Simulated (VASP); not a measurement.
# CoO (Fm-3m) in VASP: settings compared, part 4 of 4

VASP 6.6.1. The steps go on from the part before.

## 6. Elastic constants, PBEsol, collinear spin, ferromagnetic start

File INCAR:

```
ALGO = Normal
EDIFF = 1E-8
ENCUT = 600
GGA = PS
IBRION = 6
ISIF = 3
ISMEAR = -1
ISPIN = 2
LASPH = True
LCHARG = False
LMAXMIX = 4
LORBIT = 11
LREAL = False
LWAVE = False
MAGMOM = 2 0
NELM = 150
NFREE = 2
NSW = 1
POTIM = 0.015
PREC = Accurate
SIGMA = 0.05
```

File KPOINTS:

```
k-points
0
Gamma
  8 8 8
```

File POSCAR:

```
CoO
1.0
    0.0000000000      2.1315000000      2.1315000000
    2.1315000000      0.0000000000      2.1315000000
    2.1315000000      2.1315000000      0.0000000000
Co O
1 1
Direct
    0.0000000000      0.0000000000      0.0000000000
    0.5000000000      0.5000000000      0.5000000000
```

Potentials or basis: VASP PAW PBE potentials, release 64 (Co, O).

Run with:

```bash
> cat potpaw_PBE.64/Co/POTCAR potpaw_PBE.64/O/POTCAR > POTCAR
> mpirun -np 1 vasp_std > vasp.out
```

OUTCAR:

```text
EDIFF = 1E-8
   ENCUT = 600
   GGA = PS
   IBRION = 6
   ISIF = 3
   ISMEAR = -1
   ISPIN = 2
   LASPH = True
   LORBIT = 11
   LREAL = False
   NELM = 150
   NFREE = 2
   NSW = 1
   POTIM = 0.015
   PREC = Accurate

 ion  position               nearest neighbor table
   1  0.000  0.000  0.000-   2 2.13   2 2.13   2 2.13   2 2.13   2 2.13   2 2.13
   2  0.500  0.500  0.500-   1 2.13   1 2.13   1 2.13   1 2.13   1 2.13   1 2.13

  LATTYP: Found a face centered cubic cell.
 ALAT       =     4.2630000000

  Lattice vectors:

 A1 = (   0.0000000000,   2.1315000000,   2.1315000000)
 A2 = (   2.1315000000,   0.0000000000,   2.1315000000)
 A3 = (   2.1315000000,   2.1315000000,   0.0000000000)

Analysis of symmetry for initial positions (statically):
[... 1171 lines left out ...]
  z     0.00000     0.00000     0.00000     0.00000     0.00000     0.00000

 Eigenvectors and eigenvalues of the dynamical matrix
 ----------------------------------------------------

   1 f  =    0.596550 THz     3.748237 2PiTHz   19.898782 cm-1     2.467133 meV
             X         Y         Z           dx          dy          dz
      0.000000  0.000000  0.000000    -0.531327    0.000000    0.000000
      2.131500  2.131500  2.131500     0.847167    0.000000    0.000000
[... 21 lines left out ...]
   6 f/i=    0.047718 THz     0.299821 2PiTHz    1.591701 cm-1     0.197346 meV
             X         Y         Z           dx          dy          dz
      0.000000  0.000000  0.000000     0.000000    0.000000    0.847167
      2.131500  2.131500  2.131500     0.000000    0.000000    0.531327

--------------------------------------------------------------------------------------------------------

 ELASTIC MODULI CONTR FROM IONIC RELAXATION (kBar)
 Direction    XX          YY          ZZ          XY          YZ          ZX
 --------------------------------------------------------------------------------
 XX           0.0000      0.0000      0.0000      0.0000      0.0000      0.0000
 YY           0.0000      0.0000      0.0000      0.0000      0.0000      0.0000
 ZZ           0.0000      0.0000      0.0000      0.0000      0.0000      0.0000
 XY           0.0000      0.0000      0.0000      0.0000      0.0000      0.0000
 YZ           0.0000      0.0000      0.0000      0.0000      0.0000      0.0000
 ZX           0.0000      0.0000      0.0000      0.0000      0.0000      0.0000
 --------------------------------------------------------------------------------

 TOTAL ELASTIC MODULI (kBar)
 Direction    XX          YY          ZZ          XY          YZ          ZX
 --------------------------------------------------------------------------------
 XX        1594.2492   1528.0444   1528.0444      0.0000      0.0000      0.0000
 YY        1528.0444   1594.2492   1528.0444     -0.0000      0.0000     -0.0000
 ZZ        1528.0444   1528.0444   1594.2492      0.0000     -0.0000     -0.0000
 XY           0.0000     -0.0000      0.0000   -146.6646      0.0000     -0.0000
 YZ           0.0000      0.0000     -0.0000      0.0000   -146.6646     -0.0000
 ZX           0.0000     -0.0000     -0.0000     -0.0000     -0.0000   -146.6646
 --------------------------------------------------------------------------------

 total charge

# of ion       s       p       d       tot
------------------------------------------
    1        0.296   0.359   7.145   7.801
    2        1.547   3.398   0.000   4.945
--------------------------------------------------
tot          1.844   3.757   7.145  12.746

 magnetization (x)

# of ion       s       p       d       tot
------------------------------------------
    1        0.020   0.017   2.509   2.546
    2        0.029   0.279   0.000   0.308
--------------------------------------------------
tot          0.049   0.296   2.509   2.854
```

OSZICAR:

```text
N       E                     dE             d eps       ncg     rms          rms(c)
DAV:   1     0.908297333278E+02    0.90830E+02   -0.78941E+03  1416   0.161E+03
DAV:   2    -0.875553024409E+01   -0.99585E+02   -0.88667E+02  1488   0.299E+02
[... 276 lines left out ...]
DAV:   4    -0.139609207299E+02    0.41265E-04   -0.28406E-04  4012   0.327E-01    0.486E-02
DAV:   5    -0.139609215624E+02   -0.83247E-06   -0.54629E-05  3656   0.144E-01    0.198E-02
DAV:   6    -0.139609213690E+02    0.19335E-06   -0.37654E-06  3012   0.204E-02    0.997E-03
DAV:   7    -0.139609206943E+02    0.67471E-06   -0.93043E-07  3004   0.119E-02    0.413E-03
DAV:   8    -0.139609208370E+02   -0.14272E-06   -0.61285E-07  3024   0.828E-03    0.128E-03
DAV:   9    -0.139609208348E+02    0.22328E-08   -0.37444E-08  2548   0.288E-03
  17 F= -.13960921E+02 E0= -.13943778E+02  d E =-.342849E-01  mag=     2.9082
```

It took 21 min on 1 thread of Intel Xeon 8259CL, shared host; peak memory 0.27 GiB.

What came out:

| Property | Result |
| --- | --- |
| Net moment | 2.91 μB per cell |
| Site moments | Co +2.55; O +0.31 μB |
| Valence electrons inside the program's atomic spheres | Co 7.80; O 4.95 |
| Elastic constants C11, C12, C44 | 148, 141, -15 GPa |
| Voigt bulk modulus | 143 GPa |
| Highest phonon frequency at Γ, LO-TO splitting left out | 20 cm⁻¹ |

Phonon frequencies in cm⁻¹ (negative: imaginary):
```tsv
q point	frequencies
(0.000, 0.000, 0.000)	-2 -2 -2 20 20 20
```

Elastic tensor in Voigt notation (GPa, in the Cartesian axes of the cell as first typed):
```
148 141 141   0   0   0
141 148 141   0   0   0
141 141 148   0   0   0
  0   0   0 -15   0   0
  0   0   0   0 -15   0
  0   0   0   0   0 -15
```

Clamped-ion elastic tensor (GPa):
```
148 141 141   0   0   0
141 148 141   0   0   0
141 141 148   0   0   0
  0   0   0 -15   0   0
  0   0   0   0 -15   0
  0   0   0   0   0 -15
```

Pressure term: the cell is under a tension of 11.8 GPa (a pressure of −11.8 GPa), the mean of the first three numbers on OUTCAR's first "in kB" line. By convention, VASP's IBRION = 6 tables give the curvature of the energy in logarithmic strain, while the moduli and stability follow from the slopes of stress against strain. In a stressed cell the two differ by the pressure in the nine constants of the upper-left block (C11, C12, …, C33). So 11.8 GPa was taken from those nine, and the others, such as C44, are unchanged. That makes C11 148 GPa in place of 159, and the Voigt bulk modulus 143 GPa in place of 155. The table in the OUTCAR excerpt is as VASP printed it.

Caveat: the cell is under stress, which shifts elastic constants; the elastic tensor has a negative eigenvalue, so either the cell is unstable as it stands or the mesh is too thin; the PAW data sets were made with another functional, which shifts forces and pressure a little; a cell with one magnetic atom can't hold antiferromagnetic order, which such compounds often take.

## 7. Summary

| task | level | U | k mesh | cutoff (eV) | smearing | tolerance level | purpose | route | dipole correction | ions in elastic constants | pressure (GPa) | moment (μB) |
| --- | --- | --- | --- | --- | --- | --- | --- | --- | --- | --- | --- | --- |
| band structure | PBE+U | Co d U = 5 eV | 12 × 12 × 12 | 460 | methfessel-paxton of order 2 0.1 eV | screening | bands | KPOINTS_OPT | - | - | -3.4 | 3.00 |
| band structure | PBE+U | Co d U = 5 eV | 25 × 25 × 25 | 640 | methfessel-paxton of order 2 0.05 eV | screening | bands | KPOINTS_OPT | - | - | -2.8 | 3.00 |
| vibrations by perturbation theory | PBE | - | 8 × 8 × 8 | 520 | fermi-dirac 0.05 eV | - | - | - | no | - | - | 2.87 |
| dielectric tensor | PBEsol+U | Co d U = 3.5 eV | 11 × 11 × 11 | 520 | fermi-dirac 0.02 eV | - | - | - | no | - | - | 3.00 |
| elastic constants | PBEsol | - | 8 × 8 × 8 | 600 | fermi-dirac 0.05 eV | - | - | - | no | relaxed | - | 2.91 |

Alike in all rows: potentials or basis VASP PAW PBE potentials, release 64 (Co, O); spin collinear, ferromagnetic start; cell as given.

Caveats: a cell with one magnetic atom can't hold antiferromagnetic order, which such compounds often take; the PAW data sets were made with another functional, which shifts forces and pressure a little (at least some runs); the cutoff is under 1.25 times the usual one of these potentials, so pressure, stress and relaxed cells hold a basis-set (Pulay) error (at least some runs); the cell stands under tension (at least some runs); the cell stands under pressure or tension, which shifts response properties (at least some runs); the cell is under stress, which shifts elastic constants (at least some runs); the elastic tensor has a negative eigenvalue, so either the cell is unstable as it stands or the mesh is too thin (at least some runs).

Total energies depend on the potentials used, so only differences within one code and one set of settings carry meaning.
